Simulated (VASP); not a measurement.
# CoW3 (Fm-3m) in VASP: notebook

Aim: see how the results for CoW3 move with the level of theory and the settings. Levels: r2SCAN, PBE. Tasks: single point, relaxation of cell and atoms.

Program: VASP 6.6.1. These are calculated values, not measurements. Logs are shortened: lines on timing, memory, paths and dates and some standing lists are left out, and cuts for length are marked.

## 1. The cell of the first run

Symmetry: Fm-3m, No. 225, cubic system. Conventional cell: a = 6.213 Å, b = 6.213 Å, c = 6.213 Å, α = 90.00°, β = 90.00°, γ = 90.00°. W (site symmetry -43m) has 10 W at 2.69 to 3.11 Å and 4 Co at 2.69 Å within 3.5 Å. W (site symmetry m-3m) has 8 W at 2.69 Å and 6 Co at 3.11 Å within 3.5 Å. Co (site symmetry m-3m) has 14 W at 2.69 to 3.11 Å within 3.5 Å.

## 2. Single point, r2SCAN

POSCAR

```
CoW3
1.0
    0.0000000000      3.1063930068      3.1063930068
    3.1063930068      0.0000000000      3.1063930068
    3.1063930068      3.1063930068      0.0000000000
W Co
3 1
Direct
    0.2500000000      0.2500000000      0.2500000000
    0.7500000000      0.7500000000      0.7500000000
    0.5000000000      0.5000000000      0.5000000000
    0.0000000000      0.0000000000      0.0000000000
```

INCAR.step1

```
SYSTEM = CoW3
  PREC = Accurate
  ENCUT = 520
  ISMEAR = 0
  SIGMA = 0.1
  LREAL = .FALSE.
  LASPH = .TRUE.
  NELM = 60
  NBANDS = 34
  GGA = PE
  ALGO = Normal
  EDIFF = 1E-4
  LWAVE = .TRUE.
  LCHARG = .FALSE.
```

INCAR.step2

```
SYSTEM = CoW3
  PREC = Accurate
  ENCUT = 520
  EDIFF = 1E-7
  ISMEAR = 0
  SIGMA = 0.1
  LREAL = .FALSE.
  LASPH = .TRUE.
  NELM = 60
  ALGO = Normal
  ISIF = 2
  LWAVE = .FALSE.
  LCHARG = .FALSE.
  METAGGA = R2SCAN
  LMIXTAU = .TRUE.
  NBANDS = 34
  ISTART = 1
```

KPOINTS

```
regular mesh
0
G
  12 12 12
  0 0 0
```

Potentials or basis: VASP PAW PBE potentials, release 64 (W_sv, Co).

Run with:

```sh
$ cat potpaw_PBE.64/W_sv/POTCAR potpaw_PBE.64/Co/POTCAR > POTCAR
$ cp INCAR.step1 INCAR
$ mpirun -np 1 vasp_std > vasp.out
$ cp INCAR.step2 INCAR
$ mpirun -np 1 vasp_std > vasp.out
```

OUTCAR:

```text
SYSTEM = CoW3
   PREC = Accurate
   ENCUT = 520
   EDIFF = 1E-7
   ISMEAR = 0
   LREAL = .FALSE.
   LASPH = .TRUE.
   NELM = 60
   ISIF = 2
   METAGGA = R2SCAN
   ISTART = 1

 ion  position               nearest neighbor table
   1  0.250  0.250  0.250-   3 2.69   4 2.69   4 2.69   4 2.69   4 2.69   3 2.69   3 2.69   3 2.69
                             2 3.11   2 3.11   2 3.11   2 3.11   2 3.11   2 3.11
   2  0.750  0.750  0.750-   3 2.69   4 2.69   3 2.69   3 2.69   3 2.69   4 2.69   4 2.69   4 2.69
                             1 3.11   1 3.11   1 3.11   1 3.11   1 3.11   1 3.11
   3  0.500  0.500  0.500-   1 2.69   2 2.69   1 2.69   1 2.69   1 2.69   2 2.69   2 2.69   2 2.69
                             4 3.11   4 3.11   4 3.11   4 3.11   4 3.11   4 3.11
   4  0.000  0.000  0.000-   1 2.69   2 2.69   2 2.69   2 2.69   2 2.69   1 2.69   1 2.69   1 2.69
                             3 3.11   3 3.11   3 3.11   3 3.11   3 3.11   3 3.11

  LATTYP: Found a face centered cubic cell.
 ALAT       =     6.2127860136

  Lattice vectors:

 A1 = (   0.0000000000,   3.1063930068,   3.1063930068)
 A2 = (   3.1063930068,   0.0000000000,   3.1063930068)
 A3 = (   3.1063930068,   3.1063930068,   0.0000000000)

Analysis of symmetry for initial positions (statically):
=====================================================================
 Subroutine PRICEL returns:
 Original cell was already a primitive cell.

 Routine SETGRP: Setting up the symmetry group for a
 face centered cubic supercell.

 Subroutine GETGRP returns: Found 48 space group operations
 (whereof 48 operations were pure point group operations)
 out of a pool of 48 trial point group operations.

The static configuration has the point symmetry O_h .

Analysis of symmetry for dynamics (positions and initial velocities):
=====================================================================
 Subroutine PRICEL returns:
 Original cell was already a primitive cell.

 Routine SETGRP: Setting up the symmetry group for a
 face centered cubic supercell.

 Subroutine GETGRP returns: Found 48 space group operations
 (whereof 48 operations were pure point group operations)
 out of a pool of 48 trial point group operations.

The dynamic configuration has the point symmetry O_h .

 Subroutine INISYM returns: Found 48 space group operations
 (whereof 48 operations are pure point group operations),
 and found     1 'primitive' translations

----------------------------------------------------------------------------------------

                                     Primitive cell

  volume of cell :      59.9514

  direct lattice vectors                    reciprocal lattice vectors
     0.000000000  3.106393007  3.106393007    -0.160958385  0.160958385  0.160958385
     3.106393007  0.000000000  3.106393007     0.160958385 -0.160958385  0.160958385
     3.106393007  3.106393007  0.000000000     0.160958385  0.160958385 -0.160958385

  length of vectors
     4.393103120  4.393103120  4.393103120     0.278788100  0.278788100  0.278788100

  position of ions in fractional coordinates (direct lattice)
     0.250000000  0.250000000  0.250000000
     0.750000000  0.750000000  0.750000000
     0.500000000  0.500000000  0.500000000
     0.000000000  0.000000000  0.000000000

  ion indices of the primitive-cell ions
   primitive index   ion index
                 1           1
                 2           2
                 3           3
                 4           4

----------------------------------------------------------------------------------------

 KPOINTS: regular mesh

Automatic generation of k-mesh.
 Grid dimensions read from file:
 generate k-points for:   12   12   12

 Generating k-lattice:

  Cartesian coordinates                     Fractional coordinates (reciprocal lattice)
    -0.013413199  0.013413199  0.013413199     0.083333333  0.000000000  0.000000000
     0.013413199 -0.013413199  0.013413199     0.000000000  0.083333333  0.000000000
     0.013413199  0.013413199 -0.013413199     0.000000000  0.000000000  0.083333333

  Length of vectors
     0.023232342  0.023232342  0.023232342

  Shift w.r.t. Gamma in fractional coordinates (k-lattice)
     0.000000000  0.000000000  0.000000000

 Subroutine IBZKPT returns following result:
 ===========================================

 Found     72 irreducible k-points:

 Following reciprocal coordinates:
            Coordinates               Weight
  0.000000  0.000000  0.000000      1.000000
  0.083333  0.000000  0.000000      8.000000
  0.166667  0.000000  0.000000      8.000000
  0.250000  0.000000  0.000000      8.000000
  0.333333  0.000000  0.000000      8.000000
  0.416667  0.000000  0.000000      8.000000
[... 16 lines left out ...]
  0.500000  0.166667  0.000000     24.000000
 -0.416667  0.166667  0.000000     24.000000
 [... further k-points ...]
   k-points           NKPTS =     72   k-points in BZ     NKDIM =     72   number of bands    NBANDS=     34
   number of dos      NEDOS =    301   number of ions     NIONS =      4
   total plane-waves  NPLWV =  46656
   dimension x,y,z NGX =    36 NGY =   36 NGZ =   36
   dimension x,y,z NGXF=    72 NGYF=   72 NGZF=   72
   ions per type =               3   1
   NGX,Y,Z   is equivalent  to a cutoff of  13.62, 13.62, 13.62 a.u.
   NGXF,Y,Z  is equivalent  to a cutoff of  27.25, 27.25, 27.25 a.u.
 SYSTEM =  CoW3
   PREC   = accura    normal or accurate (medium, high low for compatibility)
   ISTART =      1    job   : 0-new  1-cont  2-samecut
   ICHARG =      0    charge: 1-file 2-atom 10-const
   ISPIN  =      1    spin polarized calculation?
   LNONCOLLINEAR =      F non collinear calculations
   LSORBIT =      F    spin-orbit coupling
   LASPH  =      T    aspherical Exc in radial PAW
   ENCUT  =  520.0 eV  38.22 Ry    6.18 a.u.   8.17  8.17  8.17*2*pi/ulx,y,z
   NELM   =     60;   NELMIN=  2; NELMDL=  0     # of ELM steps
   EDIFF  = 0.1E-06   stopping-criterion for ELM
   LREAL  =      F    real-space projection
   EDIFFG = 0.1E-05   stopping-criterion for IOM
   NSW    =      0    number of steps for IOM
   IBRION =     -1    ionic relax: 0-MD 1-quasi-New 2-CG
   NFREE  =      0    steps in history (QN), initial steepest desc. (CG)
   ISIF   =      2    stress and relaxation
   ISYM   =      2    0-nonsym 1-usesym 2-fastsym
   POTIM  = 0.5000    time-step for ionic-motion
   TEBEG  =    0.0;   TEEND  =   0.0 temperature during run
   PSTRESS=    0.0 pullay stress
   NELECT =      51.0000    total number of electrons
   NUPDOWN=      -1.0000    fix difference up-down
   EMIN   =  10.00;   EMAX   =-10.00  energy-range for DOS
   EFERMI =   0.00;   METHOD = LEGACY
   ISMEAR =     0;   SIGMA  =   0.10  broadening in eV -4-tet -1-fermi 0-gaus
   EFERMI_NEDOS =   21; number of points for ismear=-14 and -15
   IALGO  =     38    algorithm
   IMIX   =      4    mixing-type and parameters
     AMIX     =   0.40;   BMIX     =  1.00
     AMIX_MAG =   1.60;   BMIX_MAG =  1.00
  volume/ion in A,a.u.               =      14.99       101.14
  Fermi-wavevector in a.u.,A,eV,Ry     =   1.551191  2.931325 32.738232  2.406192
  Thomas-Fermi vector in A             =   2.655746
   LORBIT       =      0    0 simple, 1 ext, 2 COOP (PROOUT), +10 PAW based schemes
   METAGGA = R2SCAN    functional components
   LHFCALC =     F    Hartree Fock is set to
   AEXX    =    0.0000 exact exchange contribution
   IVDW    =     0    specifies the selected vdW correction
   LEPSILON=     F    determine dielectric tensor
   LRPA    =     F    only Hartree local field effects (RPA)
 non-spin polarized calculation
 Gauss-broadening in eV      SIGMA  =   0.10
  energy-cutoff  :      520.00
  volume of cell :       59.95
 maximum number of plane-waves:      1639
 NGX is ok and might be reduce to    36
   NGX = 17   NGY = 17   NGZ = 17

 number of electron      50.9999998 magnetization

 Free energy of the ion-electron system (eV)
  ---------------------------------------------------
  ext. energy  EPLUGINS =         0.00000000
  ---------------------------------------------------
  free energy    TOTEN  =      -165.75211983 eV

  energy without entropy =     -165.72703761  energy(sigma->0) =     -165.73957872

 E-fermi :  10.6228     XC(G=0): -14.7197

 val. band max:       10.6171097209   @ k =  -0.3333   0.1667   0.0000
 cond. band min:      10.6262374330   @ k =  -0.4167   0.2500   0.0000
 fundamental gap:      0.0091277121
 Fermi energy:        10.6228121241

 k-point     1 :       0.0000    0.0000    0.0000
  band No.  band energies     occupation
      1     -65.5278      2.00000
      2     -65.4644      2.00000
      3     -64.9511      2.00000
      4     -29.1896      2.00000
      5     -29.1896      2.00000
      6     -29.1896      2.00000
[... 26 lines left out ...]
     33      14.4874      0.00000
     34      17.3903      0.00000

 k-point     2 :       0.0833    0.0000    0.0000
  band No.  band energies     occupation
      1     -65.5260      2.00000
      2     -65.4651      2.00000
      3     -64.9523      2.00000
      4     -29.2468      2.00000
      5     -29.2193      2.00000
      6     -29.2193      2.00000
[... 26 lines left out ...]
     33      14.6234      0.00000
     34      17.6196      0.00000

 k-point     3 :       0.1667    0.0000    0.0000
  band No.  band energies     occupation
      1     -65.5209      2.00000
      2     -65.4670      2.00000
      3     -64.9556      2.00000
      4     -29.2948      2.00000
      5     -29.2598      2.00000
      6     -29.2597      2.00000
[... 26 lines left out ...]
     33      14.6503      0.00000
     34      18.0550      0.00000
[... 704 lines left out ...]
 k-point    23 :       0.5000    0.1667    0.0000
  band No.  band energies     occupation
      1     -65.4913      2.00000
      2     -65.4815      2.00000
      3     -64.9714      2.00000
      4     -29.4063      2.00000
      5     -29.3794      2.00000
      6     -29.2682      2.00000
[... 26 lines left out ...]
     33      14.1322      0.00000
     34      14.9988      0.00000

 k-point    24 :      -0.4167    0.1667    0.0000
  band No.  band energies     occupation
      1     -65.4892      2.00000
      2     -65.4833      2.00000
      3     -64.9717      2.00000
      4     -29.3878      2.00000
      5     -29.3815      2.00000
      6     -29.2735      2.00000
[... 26 lines left out ...]
     33      14.4619      0.00000
     34      14.9161      0.00000

 [... further k-points ...]

------------------------ aborting loop because EDIFF is reached ----------------------------------------

  FORCE on cell =-STRESS in cart. coord.  units (eV):
  Direction    XX          YY          ZZ          XY          YZ          ZX
  --------------------------------------------------------------------------------------
  -------------------------------------------------------------------------------------
  Total       -2.3238262     -2.3238262     -2.3238262     -0.0000000     -0.0000000     -0.0000000
  in kB      -62.1033500    -62.1033500    -62.1033500     -0.0000000     -0.0000000     -0.0000000
  external PRESSURE =     -62.1033500 kB  Pullay stress =       0.0000000 kB

 VOLUME and BASIS-vectors are now :
 -----------------------------------------------------------------------------
  energy-cutoff  :      520.00
  volume of cell :       59.95
      direct lattice vectors                 reciprocal lattice vectors
     0.000000000  3.106393007  3.106393007    -0.160958385  0.160958385  0.160958385
     3.106393007  0.000000000  3.106393007     0.160958385 -0.160958385  0.160958385
     3.106393007  3.106393007  0.000000000     0.160958385  0.160958385 -0.160958385

 POSITION                                       TOTAL-FORCE (eV/Angst)
 -----------------------------------------------------------------------------------
      1.55320      1.55320      1.55320         0.000000      0.000000      0.000000
      4.65959      4.65959      4.65959        -0.000000     -0.000000     -0.000000
      3.10639      3.10639      3.10639        -0.000000     -0.000000     -0.000000
      0.00000      0.00000      0.00000        -0.000000     -0.000000     -0.000000
 -----------------------------------------------------------------------------------
    total drift:                                0.000000      0.000000      0.000000

  FREE ENERGIE OF THE ION-ELECTRON SYSTEM (eV)
  ---------------------------------------------------
  free  energy   TOTEN  =      -165.7521198303 eV

  energy  without entropy=     -165.7270376141  energy(sigma->0) =     -165.73957872
```

It took 10 min on 1 thread of AMD EPYC 9R45 (Zen 5), shared host; peak memory 0.26 GiB.

Results:

```
Free energy            : -165.7521 eV
Pressure               : -6.2 GPa
Band gap on the k mesh : zero (an odd number of electrons rules out a gap without spin polarisation)
```

Caveat: the cell stands under tension; the PAW data sets were made with another functional, which shifts forces and pressure a little; spin-orbit coupling is left out, which moves the levels of the heavy elements; the run has no spin polarisation.

## 3. Relaxation of cell and atoms, PBE

INCAR

```
  ALGO = Fast
  EDIFF = 1E-6
  EDIFFG = -0.01
  ENCUT = 600
  GGA = PE
  IBRION = 2
  ISIF = 3
  ISMEAR = 0
  LASPH = True
  LCHARG = False
  LREAL = False
  LWAVE = False
  NELM = 100
  NSW = 80
  PREC = Accurate
  SIGMA = 0.1
```

KPOINTS

```
k-points
0
Gamma
  12 12 12
```

POSCAR is that of step 2.

Potentials or basis: VASP PAW PBE potentials, release 64 (W_sv, Co).

Run with:

```sh
$ cat potpaw_PBE.64/W_sv/POTCAR potpaw_PBE.64/Co/POTCAR > POTCAR
$ mpirun -np 1 vasp_std > vasp.out
```

OUTCAR:

```text
EDIFF = 1E-6
   EDIFFG = -0.01
   ENCUT = 600
   GGA = PE
   IBRION = 2
   ISIF = 3
   ISMEAR = 0
   LASPH = True
   LREAL = False
   NELM = 100
   NSW = 80
   PREC = Accurate

 ion  position               nearest neighbor table
   1  0.250  0.250  0.250-   3 2.69   4 2.69   4 2.69   4 2.69   4 2.69   3 2.69   3 2.69   3 2.69
                             2 3.11   2 3.11   2 3.11   2 3.11   2 3.11   2 3.11
   2  0.750  0.750  0.750-   3 2.69   4 2.69   3 2.69   3 2.69   3 2.69   4 2.69   4 2.69   4 2.69
                             1 3.11   1 3.11   1 3.11   1 3.11   1 3.11   1 3.11
   3  0.500  0.500  0.500-   1 2.69   2 2.69   1 2.69   1 2.69   1 2.69   2 2.69   2 2.69   2 2.69
                             4 3.11   4 3.11   4 3.11   4 3.11   4 3.11   4 3.11
   4  0.000  0.000  0.000-   1 2.69   2 2.69   2 2.69   2 2.69   2 2.69   1 2.69   1 2.69   1 2.69
                             3 3.11   3 3.11   3 3.11   3 3.11   3 3.11   3 3.11

  LATTYP: Found a face centered cubic cell.
 ALAT       =     6.2127860136

  Lattice vectors:

[... 270 lines left out ...]
 E-fermi :  10.8590     XC(G=0): -13.4709

 val. band max:       10.8574812571   @ k =   0.3333   0.0000   0.0000
 cond. band min:      10.8731769692   @ k =  -0.3333   0.1667   0.0000
 fundamental gap:      0.0156957121
 Fermi energy:        10.8589676538

 k-point     1 :       0.0000    0.0000    0.0000
  band No.  band energies     occupation
      1     -63.3411      2.00000
      2     -63.2837      2.00000
      3     -62.8214      2.00000
      4     -27.6658      2.00000
      5     -27.6658      2.00000
      6     -27.6658      2.00000
[... 781 lines left out ...]
     29      12.1997      0.00000
     30      13.4537      0.00000

 [... further k-points ...]

------------------------ aborting loop because EDIFF is reached ----------------------------------------

  FORCE on cell =-STRESS in cart. coord.  units (eV):
  Direction    XX          YY          ZZ          XY          YZ          ZX
  --------------------------------------------------------------------------------------
  -------------------------------------------------------------------------------------
  Total       -0.0330823     -0.0330823     -0.0330823     -0.0000000     -0.0000000      0.0000000
  in kB       -0.8889296     -0.8889296     -0.8889296     -0.0000000     -0.0000000      0.0000000
  external PRESSURE =      -0.8889296 kB  Pullay stress =       0.0000000 kB
[... 19 lines left out ...]
  FREE ENERGIE OF THE ION-ELECTRON SYSTEM (eV)
  ---------------------------------------------------
  free  energy   TOTEN  =       -44.8286698470 eV

  energy  without entropy=      -44.8021793166  energy(sigma->0) =      -44.81542458

 reached required accuracy - stopping structural energy minimisation
```

OSZICAR:

```text
N       E                     dE             d eps       ncg     rms          rms(c)
DAV:   1     0.644008655873E+03    0.64401E+03   -0.31237E+04  4328   0.223E+03
DAV:   2    -0.614099866082E+01   -0.65015E+03   -0.63907E+03  4410   0.637E+02
[... 42 lines left out ...]
RMM:   8    -0.448286837311E+02    0.34583E-04   -0.10068E-03  4783   0.212E-01    0.104E-01
RMM:   9    -0.448286867736E+02   -0.30425E-05   -0.21054E-04  6476   0.937E-02    0.856E-02
RMM:  10    -0.448286809445E+02    0.58292E-05   -0.31602E-05  5433   0.359E-02    0.718E-02
RMM:  11    -0.448286709712E+02    0.99733E-05   -0.13420E-05  4431   0.272E-02    0.389E-02
RMM:  12    -0.448286694919E+02    0.14793E-05   -0.28115E-05  4673   0.357E-02    0.116E-02
RMM:  13    -0.448286698470E+02   -0.35509E-06   -0.32580E-06  3010   0.123E-02
   3 F= -.44828670E+02 E0= -.44815425E+02  d E =-.154457E-02
```

CONTCAR:

```text
CoW3
   1.00000000000000
    -0.0000000000000000    3.1007715298967686    3.1007715298967686
     3.1007715298967686   -0.0000000000000000    3.1007715298967686
     3.1007715298967686    3.1007715298967686    0.0000000000000000
  W               Co
     3     1
Direct
     0.2500000000000000    0.2500000000000000    0.2500000000000000
     0.7500000000000000    0.7500000000000000    0.7500000000000000
     0.5000000000000000    0.5000000000000000    0.5000000000000000
     0.0000000000000000    0.0000000000000000    0.0000000000000000

  0.00000000E+00  0.00000000E+00  0.00000000E+00
  0.00000000E+00  0.00000000E+00  0.00000000E+00
  0.00000000E+00  0.00000000E+00  0.00000000E+00
  0.00000000E+00  0.00000000E+00  0.00000000E+00
```

Wall time 6.1 min (1 thread of AMD EPYC 9R45 (Zen 5), shared host); peak memory 0.28 GiB.

What came out:

| Quantity | Value |
| --- | --- |
| Free energy | -44.8287 eV |
| Relaxed volume | 14.91 Å³/atom |
| Relaxed cell | a = 4.385 Å, b = 4.385 Å, c = 4.385 Å, α = 60.00°, β = 60.00°, γ = 60.00° |
| Space group after relaxing (to 0.1 Å) | Fm-3m (No. 225) |
| Energy gained by relaxing | 0.4 meV/atom |
| Ionic steps | 3 |
| Pressure after relaxing | -0.1 GPa |
| Band gap on the k mesh | zero (an odd number of electrons rules out a gap without spin polarisation) |

Step by step:
| step | energy change (eV) | largest force (eV/Å) | pressure (GPa) | volume (Å³) |
| --- | --- | --- | --- | --- |
| 1 | 0.0000 | 0.0000 | -1.52 | 59.95 |
| 2 | 0.0104 | 0.0000 | 4.32 | 58.73 |
| 3 | -0.0015 | 0.0000 | -0.09 | 59.63 |

Final structure:
```cif
data_structure
_symmetry_space_group_name_H-M 'P 1'
_symmetry_Int_Tables_number 1
_cell_length_a 4.3852
_cell_length_b 4.3852
_cell_length_c 4.3852
_cell_angle_alpha 60.000
_cell_angle_beta 60.000
_cell_angle_gamma 60.000
_cell_volume 59.63
loop_
_atom_site_label
_atom_site_type_symbol
_atom_site_fract_x
_atom_site_fract_y
_atom_site_fract_z
_atom_site_occupancy
W1 W 0.25000 0.25000 0.25000 1
W2 W 0.75000 0.75000 0.75000 1
W3 W 0.50000 0.50000 0.50000 1
Co1 Co 0.00000 0.00000 0.00000 1
```

Caveat: spin-orbit coupling is left out, which moves the levels of the heavy elements; the run has no spin polarisation. Spin polarisation is off, so any magnetic state and its effect on volume and gap are missing.
